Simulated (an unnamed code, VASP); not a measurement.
# Si4Ge2Ru in VASP and in the unnamed code

```xyz
14
Lattice="4.0396 -3.9759 0.0000 4.0396 3.9759 0.0000 0.0000 0.0000 7.1603" Properties=species:S:1:pos:R:3 pbc="T T T"
Si    2.1309   -1.6515    5.3702
Si    5.9482   -1.6515    5.3702
Si    2.1309    1.6515    1.7901
Si    5.9482    1.6515    1.7901
Si    5.3384    0.0000    3.5802
Si    5.3384    0.0000    0.0000
Si    2.7408    0.0000    3.5802
Si    2.7408    0.0000    0.0000
Ge    4.0396    2.7076    3.3669
Ge    4.0396    2.7076    0.2133
Ge    4.0396   -2.7076    3.7934
Ge    4.0396   -2.7076    6.9471
Ru    4.0396   -1.1640    1.7901
Ru    4.0396    1.1640    5.3702
```

Alike in both runs: functional PBE; k mesh 4 × 4 × 4; occupations gaussian, width 0.1 eV; no spin polarisation.

The unnamed code relaxed the structure, and its values are those at the end. VASP's run is a single point on that final structure, the one shown.

|  | VASP | unnamed code |
| --- | --- | --- |
| version | VASP 6.6.1 | unnamed code |
| potentials or method | VASP PAW PBE potentials, release 64 (Si, Ge_d, Ru_pv) | scalar-relativistic, plane waves, PAW |
| plane-wave cutoff (eV) | 500 | 420 |
| valence electrons in the cell | 116 | 120 |

|  | VASP | unnamed code | unnamed code less VASP |
| --- | --- | --- | --- |
| gap on the k mesh at the Fermi level (eV) | none | none | - |
| pressure (GPa) | 0.0 | 0.0 | +0.04 |
| rms of the force components (eV/Å) | 0.008 | 0.008 | -0.0003 |

A gap of «none» marks a metal or a gap that the smearing closes. VASP's potentials hold 116 valence electrons a cell and the unnamed code's 120, so a difference there can come from the potentials and not from the codes.

Time and hardware:

|  | VASP | unnamed code |
| --- | --- | --- |
| wall time | not given | 133 s |
| run on | 1 core | 1 thread |
| processor | virtual AMD Turin | Arm Neoverse V2 |
| launch command | `mpirun -np 1 vasp_std > vasp.out` | `dft run input.yaml --threads 1 --pin off --max-ram 2560MiB --backend cpu --events-out ev --progress --plain --runs-dir out` |

Each run was timed once on a shared host, so it is rough. The unnamed code's time covers its whole relaxation, of 5 steps. The unnamed code was a development build.
